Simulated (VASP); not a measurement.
Write the native input for VASP 6.6.1 that does the following.

| Property | Result |
| --- | --- |
| Task | single point |
| Functional | PBEsol |
| Potentials or basis | VASP PAW PBE potentials, release 64 (Ac, Si) |
| Cutoff | 520 eV |
| k mesh | 8 × 8 × 8 |
| Occupations | gaussian, width 0.05 eV |
| Spin | no spin polarisation |
| Dipole correction | no |
| Further INCAR settings | ALGO = Fast; EDIFF = 1e-07; NBANDS = 16 |

The structure of AcSi2 lies in POSCAR:

```
AcSi2
1.0
    4.1530903360      0.0000000000      0.0000000000
   -2.0765451680      3.5966817352      0.0000000000
    0.0000000000      0.0000000000      4.5755069047
Ac Si
1 2
Direct
    0.0048156911      0.0000000000      0.0000000000
    0.3333333333      0.6666666667      0.5000000000
    0.6666666667      0.3333333333      0.5000000000
```

This cell differs from its parent crystal: atom 1 (Ac) moved 0.02 Å along x.

One way to write it, as run:

INCAR

```
SYSTEM = AcSi2
PREC = Accurate
ENCUT = 520
EDIFF = 1E-7
ISMEAR = 0
SIGMA = 0.05
LREAL = .False.
LASPH = .True.
NELM = 100
ALGO = Fast
ISIF = 2
LWAVE = .False.
LCHARG = .False.
GGA = PS
NBANDS = 16
```

KPOINTS

```
Automatic mesh
0
Gamma
  8 8 8
  0 0 0
```

Potentials or basis: VASP PAW PBE potentials, release 64 (Ac, Si).

Run with:

```console
$ cat potpaw_PBE.64/Ac/POTCAR potpaw_PBE.64/Si/POTCAR > POTCAR
$ mpirun -np 1 vasp_std > vasp.out
```

It gave:

```
Pressure               : 0.0 GPa
Largest force          : 0.076 eV/Å
Band gap on the k mesh : zero (an odd number of electrons rules out a gap without spin polarisation)
```

Caveat: the cell differs from its parent crystal (atom 1 (Ac) moved 0.02 Å along x); the PAW data sets were made with another functional, which shifts forces and pressure a little; spin-orbit coupling is left out, which moves the levels of the heavy elements; an odd number of electrons without spin polarisation forces a metal; a magnetic or distorted state may lie lower.

Wall time 86 s on 1 thread of Intel(R) Xeon(R) 6975P-C (Granite Rapids), on a shared host, peak memory 0.29 GiB.
